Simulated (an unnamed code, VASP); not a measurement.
# Two plane-wave programs on Co

Contents of POSCAR:

```
Co
1.0
    2.7066093555      0.0000000000      0.0000000000
   -1.3533046777      2.3439924600      0.0000000000
    0.0000000000      0.0000000000      5.2975783002
Co
2
Direct
    0.3333333333      0.6666666667      0.2500000000
    0.6666666667      0.3333333333      0.7500000000
```

Contents of INCAR.step1:

```
SYSTEM = Co
ALGO = Normal ; EDIFF = 1E-4
ENCUT = 600 ; GGA = PE
ISMEAR = 0 ; ISPIN = 2
LASPH = .True. ; LCHARG = .False.
LMAXMIX = 4 ; LREAL = .False.
LWAVE = .True. ; MAGMOM = 2.55 2.55
NELM = 150 ; PREC = Accurate
SIGMA = 0.1
```

File INCAR.step2:

```
SYSTEM = Co
ALGO = Normal ; EDIFF = 1E-6
EDIFFG = -0.05 ; ENCUT = 600
IBRION = 2 ; ISIF = 3
ISMEAR = 0 ; ISPIN = 2
ISTART = 1 ; LASPH = .True.
LCHARG = .False. ; LMAXMIX = 4
LMIXTAU = .True. ; LORBIT = 11
LREAL = .False. ; LWAVE = .False.
MAGMOM = 2.55 2.55 ; METAGGA = R2SCAN
NELM = 150 ; NSW = 80
PREC = Accurate ; SIGMA = 0.1
```

KPOINTS

```
k-points
0
Gamma
  12 12 4
  0 0 0
```

Input for the unnamed code:

```yaml
crystal:
  lattice:
    - [2.7066093555, 0.0, 0.0]
    - [-1.3533046777, 2.34399246, 0.0]
    - [0.0, 0.0, 5.2975783002]
  atoms:
    - { symbol: Co, position: [0.3333333333, 0.6666666667, 0.25], spin: 2.55 }
    - { symbol: Co, position: [0.6666666667, 0.3333333333, 0.75], spin: 2.55 }
basis:
  ecutwfc: 500
kpoints:
  mp_grid: { grid: [12, 12, 4] }
hamiltonian:
  xc: r2scan
scf:
  occupations: { method: gaussian, width: 0.1 }
output:
  forces: true
  stress: true
  eigenvalues: true
  populations: true
magnetization:
  spin_polarized: true
relax:
  adjacent_minimum: "off"
  f_tol: 0.05
  max_steps: 60
  cell: { stress_tol: 0.5 }
```

Alike in both runs: task relaxation of cell and atoms; functional r2SCAN; k mesh 12 × 12 × 4; occupations gaussian, width 0.1 eV; collinear spin.

```csv
,VASP,unnamed code
version,VASP 6.6.1,unnamed code
potentials or method,"VASP PAW PBE potentials, release 64 (Co), cutoff 600 eV","scalar-relativistic, plane waves, PAW"
valence electrons in the cell,18,34
```

```csv
,VASP,unnamed code,unnamed code less VASP
"gap on the k mesh at the Fermi level, each at its own relaxed structure (eV)",none,none,-
net moment per atom (μB),1.73,1.73,+0.001
size of the moment on the site where the two differ most (μB),1.79,1.87,+0.081
relaxed volume (Å³/atom),10.61,10.62,+0.019
relaxed cell length with the largest relative difference (Å),4.019,4.023,+0.0043
```

VASP's potentials were made for PBE, not for r2SCAN. Site moments also hang on the region over which each program counts them. A gap of «none» marks a metal or a gap that the smearing closes. VASP's potentials hold 18 valence electrons a cell and the unnamed code's 34, so a difference there can come from the potentials and not from the codes.

Noted on VASP's run: the volume moved by over 15 %.

How long it took:

- unnamed code: 48 s of wall time on 1 thread of an AMD EPYC 9R45 (Zen 5), started by `dft run input.yaml --threads 1 --pin off --max-ram 2560MiB --backend cpu --events-out ev --progress --plain --runs-dir out`.

Each time is that of a single run on a host shared with other jobs, which can slow it. The unnamed code's time covers its whole relaxation, of 9 steps. The unnamed code was a development build.
